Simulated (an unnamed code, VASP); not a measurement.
## Sc2AlAs3 in VASP and in the unnamed code

File INCAR:

```
ALGO = Normal
EDIFF = 1E-6
EDIFFG = -0.04
ENCUT = 600
GGA = PE
IBRION = 2
ISIF = 3
ISMEAR = 0
LASPH = True
LCHARG = False
LREAL = False
LWAVE = False
NELM = 80
NSW = 90
PREC = Accurate
SIGMA = 0.1
```

Contents of KPOINTS:

```
k-points
0
Gamma
  6 6 4
```

The input POSCAR:

```
Sc2AlAs3
1.0
    5.0776062200      0.0000000000      0.0000000000
   -2.5388031100      4.3973359700      0.0000000000
    0.0000000000      0.0000000000      5.5490417500
Sc Al As
2 1 3
Direct
    0.3333333300      0.6666666700      0.0000000000
    0.6666666700      0.3333333300      0.0000000000
    0.0000000000      0.0000000000      0.5000000000
    0.3333333300      0.6666666700      0.5000000000
    0.6666666700      0.3333333300      0.5000000000
    0.0000000000      0.0000000000      0.0000000000
```

Input for the unnamed code:

```yaml
crystal:
  lattice:
    - [5.07760622, 0.0, 0.0]
    - [-2.53880311, 4.39733597, 0.0]
    - [0.0, 0.0, 5.54904175]
  atoms:
    - { symbol: Sc, position: [0.33333333, 0.66666667, 0.0] }
    - { symbol: Sc, position: [0.66666667, 0.33333333, 0.0] }
    - { symbol: Al, position: [0.0, 0.0, 0.5] }
    - { symbol: As, position: [0.33333333, 0.66666667, 0.5] }
    - { symbol: As, position: [0.66666667, 0.33333333, 0.5] }
    - { symbol: As, position: [0.0, 0.0, 0.0] }
basis:
  ecutwfc: 420
kpoints:
  mp_grid: { grid: [6, 6, 4] }
hamiltonian:
  xc: pbe
scf:
  occupations: { method: gaussian, width: 0.1 }
  lower_state_search: "off"
output:
  forces: true
  stress: true
  eigenvalues: true
relax:
  adjacent_minimum: "off"
  f_tol: 0.04
  max_steps: 70
  cell: { stress_tol: 0.4 }
```

Alike in both runs: task relaxation of cell and atoms; functional PBE; k mesh 6 × 6 × 4; occupations gaussian, width 0.1 eV; no spin polarisation.

```csv
,VASP,unnamed code
version,VASP 6.6.1,unnamed code
potentials or method,"VASP PAW PBE potentials, release 64 (Sc_sv, Al, As)","scalar-relativistic, plane waves, PAW"
plane-wave cutoff (eV),600,420
valence electrons in the cell,40,70
```

```csv
,VASP,unnamed code,unnamed code less VASP
"gap on the k mesh at the Fermi level, each at its own relaxed structure (eV)",none,none,-
relaxed volume (Å³/atom),20.25,20.22,-0.036
relaxed length of the cell vector where the two differ most in proportion (Å),5.495,5.490,-0.0056
```

A gap of «none» marks a metal or a gap that the smearing closes. VASP's potentials hold 40 valence electrons a cell and the unnamed code's 70, so a difference there can come from the potentials and not from the codes.

How long it took:

- unnamed code: 22 s of wall time on 1 thread of an Intel Xeon Platinum 8488C (Sapphire Rapids), started by `dft run input.yaml --threads 1 --pin off --max-ram 2560MiB --backend cpu --events-out ev --progress --plain --runs-dir out`.

Each run was timed once on a shared host, so it is rough. The unnamed code's time covers its whole relaxation, of 4 steps. The unnamed code was a development build.
